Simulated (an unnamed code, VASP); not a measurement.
One calculation of MgO, two programs

Contents of INCAR:

```
  PREC = Accurate
  ENCUT = 840
  EDIFF = 1E-6
  ISMEAR = 0
  SIGMA = 0.05
  LREAL = F
  LASPH = T
  NELM = 120
  ALGO = Normal
  ISIF = 2
  LWAVE = F
  LCHARG = F
  GGA = PE
  NBANDS = 15
  GGA_COMPAT = F
```

The input KPOINTS:

```
Automatic mesh
0
Gamma
  10 10 10
```

The input POSCAR:

```
MgO
1.0
    0.0000000000      2.1095627621      2.1095627621
    2.1095627621      0.0000000000      2.1095627621
    2.1095627621      2.1095627621      0.0000000000
Mg O
1 1
Direct
    0.0066530921      0.0066530921     -0.0066530921
    0.4898929056      0.4898929056      0.5101070944
```

Input for the unnamed code:

```yaml
crystal:
  lattice:
    - [0.0, 2.1095627621, 2.1095627621]
    - [2.1095627621, 0.0, 2.1095627621]
    - [2.1095627621, 2.1095627621, 0.0]
  atoms:
    - { symbol: Mg, position: [0.0066530921, 0.0066530921, -0.0066530921] }
    - { symbol: O, position: [0.4898929056, 0.4898929056, 0.5101070944] }
basis:
  ecutwfc: 520.0
kpoints:
  mp_grid: { grid: [10, 10, 10] }
hamiltonian:
  xc: pbe
  pseudopotentials: { kind: paw, paw: { folder: soft_1 } }
scf:
  occupations: { method: gaussian, width: 0.05 }
output:
  forces: true
  stress: true
  eigenvalues: true
```

Change from the starting cell: mode 6 frozen in at -0.043 Å, equal normal strain along x, y and z -0.0083.

Alike in both runs: task single point; functional PBE; k mesh 10 × 10 × 10; occupations gaussian, width 0.05 eV; no spin polarisation.

|  | VASP | unnamed code |
| --- | --- | --- |
| version | VASP 6.6.1 | unnamed code |
| potentials or method | VASP PAW PBE potentials, release 64 (Mg_sv, O) | scalar-relativistic, plane waves, PAW |
| plane-wave cutoff (eV) | 840 | 520 |
| valence electrons in the cell | 16 | 16 |

The unnamed code gave:

- gap on the k mesh at the Fermi level (eV): 4.70
- least direct gap on the mesh (eV): 4.70
- pressure (GPa): 4.4
- traceless stress, the component that is largest in VASP (GPa): 1.18
- rms of the force components (eV/Å): 0.226

Question: What did VASP give for the same quantities?

Answer: gap on the k mesh at the Fermi level (eV): 4.69; least direct gap on the mesh (eV): 4.69; pressure (GPa): 4.4; traceless stress, the component that is largest in VASP (GPa): 1.20; rms of the force components (eV/Å): 0.230.

Atom by atom the forces differ by 0.004 eV/Å (rms over components).

Run times:

- unnamed code: 1 s of wall time on 1 thread of an AMD EPYC 9R45 (Zen 5), started by `dft run input.yaml --threads 1 --pin off --max-ram 2048MiB --backend cpu --events-out ev --progress --plain --runs-dir out`.

Each run was timed once on a host shared with other jobs, which can slow it. A time includes anything else that the run computed. The unnamed code was a development build. These times show the scale of the cost.
